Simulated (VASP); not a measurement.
A run of VASP 6.6.1 is set up as follows.

Contents of INCAR:

```
SYSTEM = Ru8N
PREC = Accurate ; ENCUT = 520
EDIFF = 1E-6 ; ISMEAR = 0
SIGMA = 0.1 ; LREAL = Auto
LASPH = .TRUE. ; NELM = 120
ALGO = Normal ; ISIF = 2
LWAVE = .FALSE. ; LCHARG = .FALSE.
LDIPOL = .TRUE. ; IDIPOL = 3
DIPOL = 0.5 0.5 0.319 ; GGA = PE
IVDW = 12 ; NBANDS = 148
GGA_COMPAT = .FALSE. ; NELMDL = -8
```

KPOINTS

```
Automatic mesh
0
G
  6 6 1
  0 0 0
```

Contents of POSCAR:

```
Ru8N
1.0
    5.3951895594      0.0000000000      0.0000000000
   -2.6975947797      4.6723712167      0.0000000000
    0.0000000000      0.0000000000     25.0383144398
Ru N
16 2
Direct
    0.3333333333      0.1666666667      0.1597551628
    0.3333333333      0.6666666667      0.1597551628
    0.8333333333      0.1666666667      0.1597551628
    0.8333333333      0.6666666667      0.1597551628
    0.1666666667      0.3333333333      0.2449409688
    0.1666666667      0.8333333333      0.2449409688
    0.6666666667      0.3333333333      0.2449409688
    0.6666666667      0.8333333333      0.2449409688
    0.3333333333      0.1666666667      0.3299719610
    0.3333333333      0.6666666667      0.3299719610
    0.8333333333      0.1666666667      0.3299719610
    0.8333333333      0.6666666667      0.3299719610
    0.1666666667      0.3333333333      0.4128997766
    0.1666666667      0.8333333333      0.4128997766
    0.6666666667      0.3333333333      0.4128997766
    0.6666666667      0.8333333333      0.4128997766
    0.1666666667      0.3333333333      0.5566794232
    0.1666666667      0.3333333333      0.6006120930
```

Potentials or basis: VASP PAW PBE potentials, release 64 (Ru_sv, N).

The run is started by

```bash
$ cat potpaw_PBE.64/Ru_sv/POTCAR potpaw_PBE.64/N/POTCAR > POTCAR
$ mpirun -np 1 vasp_std > vasp.out
```

Q: Predict the dispersion energy per atom.

A: -0.418 eV.

Q: Predict the largest force.

A: 2.166 eV/Å.

Q: Estimate the band gap on the k mesh.

A: Zero (bands 133 and 134 overlap by 1.26 eV).

Forces on the atoms (eV/Å):
```
Ru   0.003 -0.002  0.532
Ru   0.000  0.004  0.532
Ru  -0.003 -0.002  0.532
Ru   0.000  0.000  0.530
Ru   0.000  0.000 -0.518
Ru  -0.004 -0.002 -0.526
Ru   0.000  0.004 -0.526
Ru   0.004 -0.002 -0.526
Ru   0.022 -0.013  0.003
Ru   0.000  0.025  0.003
Ru  -0.022 -0.013  0.003
Ru   0.000  0.000 -0.034
Ru   0.000  0.000  0.057
Ru  -0.004 -0.003 -0.007
Ru   0.000  0.005 -0.007
Ru   0.004 -0.003 -0.007
N    0.000  0.000 -2.166
N    0.000  0.000  2.125
```

Caveat: the standard files for N, O and F lose accuracy on very short bonds.

Time and hardware: the PBE+D3(BJ) single point behind this (18 atoms in its input) took 36 min of wall time on one MPI rank of Intel Xeon Platinum 8259CL (Skylake/Cascade Lake). The host was shared, so the time is rough.
